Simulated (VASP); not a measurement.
Input of a VASP 6.6.1 run:

INCAR

```
SYSTEM = ScGa
PREC = Accurate
ENCUT = 520
EDIFF = 1E-7
ISMEAR = 0
SIGMA = 0.1
LREAL = .FALSE.
LASPH = .TRUE.
NELM = 100
ALGO = Normal
ISIF = 2
LWAVE = .FALSE.
LCHARG = .TRUE.
GGA = PS
LELF = .TRUE.
LVHAR = .TRUE.
NBANDS = 32
```

Contents of KPOINTS:

```
regular mesh
0
G
  12 12 12
  0 0 0
```

File POSCAR:

```
ScGa
1.0
    1.9868917136     -5.0739959960      0.0000000000
    1.9868917136      5.0739959960      0.0000000000
    0.0000000000      0.0000000000      3.8490447617
Sc Ga
2 2
Direct
    0.8602751660      0.1397248340      0.2500000000
    0.1397248340      0.8602751660      0.7500000000
    0.5811036620      0.4188963380      0.2500000000
    0.4188963380      0.5811036620      0.7500000000
```

Potentials or basis: VASP PAW PBE potentials, release 64 (Sc_sv, Ga_d).

Launch:

```console
$ cat potpaw_PBE.64/Sc_sv/POTCAR potpaw_PBE.64/Ga_d/POTCAR > POTCAR
$ mpirun -np 1 vasp_std > vasp.out
```

**Question.** Estimate the largest force.

**Answer.** 0.009 eV/Å.

**Question.** Predict the pressure.

**Answer.** 0.0 GPa.

Forces in eV/Å, atoms in the order of the input:
```
Sc   0.000 -0.001  0.000
Sc   0.000  0.001  0.000
Ga   0.000  0.009  0.000
Ga   0.000 -0.009  0.000
```

Caveat: the PAW data sets were made with another functional, which shifts forces and pressure a little.

Run time: the PBEsol single point behind this (4 atoms in its input) took 13 min of wall time on one MPI rank of Intel Xeon Platinum 8488C (Sapphire Rapids). The host was shared with other jobs, which can slow a run.
